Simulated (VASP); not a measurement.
A run of VASP 6.6.1 is set up as follows.

Contents of INCAR:

```
SYSTEM = NaH16ClO8
ALGO = Normal ; EDIFF = 1E-6
ENCUT = 520 ; GGA = PE
GGA_COMPAT = .False. ; ISIF = 2
ISMEAR = -1 ; IVDW = 12
LASPH = .True. ; LCHARG = .False.
LREAL = .False. ; LWAVE = .False.
NBANDS = 58 ; NELM = 120
PREC = Accurate ; SIGMA = 0.05
```

Contents of KPOINTS:

```
k-points
0
Gamma
  1 1 1
  0 0 0
```

POSCAR

```
NaH16ClO8
1.0
    6.5731380000      0.0000000000      0.0000000000
    0.0000000000      6.5731380000      0.0000000000
    0.0000000000      0.0000000000      6.5731380000
O H Na Cl
8 16 1 1
Direct
   -0.0113796485      0.6844980282      0.3818419756
    0.9526652263      0.4226139783      0.8656443848
    0.2076481583     -0.0119425456      0.1533818398
    0.4725292547      0.7211928306      0.7598197391
    0.6071225037      0.4091348759      1.0367650885
    0.0624511459      0.0395092876      0.7489269204
    0.6967904827      0.0226984433      0.5528866121
    0.4827526822      0.7071964715      0.2492721133
    0.0009736598      0.8159877368      0.3110386546
   -0.0093410484      0.5740941389      0.2827416677
    0.8139491366      0.4152050360      0.8977751570
    0.9949889992      0.2966923865      0.8193042653
    0.1984288174      0.0938364598      0.2577155690
    0.1597866955      0.0367556561      0.0269277779
    0.5668981847      0.8139795635      0.6869321776
    0.5410049203      0.6217882540      0.8456843596
    0.5136359529      0.3028690406      1.0418463754
    0.5541036869      0.5207406265      1.1391210712
    0.1704208857      0.0864123041      0.6568552189
   -0.0651591371      0.0579479694      0.6717035303
    0.6639294657     -0.0753064974      0.4397595182
    0.6093132382      0.1352474267      0.4995178863
    0.3692148256      0.7956625892      0.1904113378
    0.3947125406      0.6345827518      0.3485093421
    0.1266670500      0.6589546728      0.7123538255
    0.2958708611      0.3058965140      0.4573310343
```

Potentials or basis: VASP PAW PBE potentials, release 64 (O, H, Na_pv, Cl).

The run is started by

```sh
$ cat potpaw_PBE.64/O/POTCAR potpaw_PBE.64/H/POTCAR potpaw_PBE.64/Na_pv/POTCAR potpaw_PBE.64/Cl/POTCAR > POTCAR
$ mpirun -np 1 vasp_gam > vasp.out
```

Task: What does it give for the pressure?

Result: 1.8 GPa.

Task: Predict the largest force.

Result: 3.583 eV/Å.

Task: Estimate the dispersion energy per atom.

Result: -0.045 eV.

Stress tensor (GPa, compression positive):
```
 2.13  0.12 -1.27
 0.12  1.84 -0.02
-1.27 -0.02  1.57
```

Caveat: the k points lie up to 0.96 Å⁻¹ apart, too coarse for converged energies, forces and pressures; the atoms stand as in a frame of molecular dynamics.

Run time: the PBE+D3(BJ) single point behind this (26 atoms in its input) needed 46 s (wall time) on one MPI rank of Intel Xeon (Emerald Rapids). The host was shared, so the time is rough.
